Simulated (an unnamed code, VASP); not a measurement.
**Two plane-wave programs on CsOs**

```xyz
2
Lattice="4.9771 0.0000 0.0000 -2.4886 4.3103 0.0000 0.0000 0.0000 6.3608" Properties=species:S:1:pos:R:3 pbc="T T T"
Cs    0.0000    2.8736    3.1804
Os    0.0000    0.0000    0.0000
```

Alike in both runs: task relaxation of cell and atoms; functional PBE; k mesh 12 × 12 × 10; occupations gaussian, width 0.1 eV; collinear spin.

|  | VASP | unnamed code |
| --- | --- | --- |
| version | VASP 6.6.1 | unnamed code |
| potentials or method | VASP PAW PBE potentials, release 64 (Cs_sv, Os) | scalar-relativistic, plane waves, PAW |
| plane-wave cutoff (eV) | 600 | 420 |
| valence electrons in the cell | 17 | 25 |

```tsv
	VASP	unnamed code	unnamed code less VASP
gap on the k mesh at the Fermi level, each at its own relaxed structure (eV)	none	none	-
net moment per atom (μB)	0.00	0.45	+0.451
size of the moment on the site where the two differ most (μB)	0.00	0.88	+0.877
relaxed volume (Å³/atom)	25.50	25.45	-0.046
relaxed length of the cell vector where the two differ most in proportion (Å)	6.145	6.096	-0.0495
```

The net moments are unlike, so the other rows may belong to different states. Site moments also hang on the region over which each program counts them. A gap of «none» marks a metal or a gap that the smearing closes. VASP's potentials hold 17 valence electrons a cell and the unnamed code's 25, so a difference there can come from the potentials and not from the codes.

Neither program's run includes spin-orbit coupling. Noted on VASP's run: the volume moved by over 15 %.

Time and hardware:

|  | VASP | unnamed code |
| --- | --- | --- |
| wall time | not given | 12 min |
| run on | 4 cores (one MPI rank each) | 1 thread |
| processor | AMD EPYC 7R43 (Zen 3) | Intel Xeon 6975P-C (Granite Rapids) |
| launch command | `mpirun -np 4 vasp_std > vasp.out` | `dft run input.yaml --threads 1 --pin off --max-ram 2048MiB --backend cpu --events-out ev --progress --plain --runs-dir out` |

Each time is that of a single run on a shared host, so it is rough. The unnamed code's time covers its whole relaxation, of 17 steps. The unnamed code was a development build. These times show the scale of the cost.
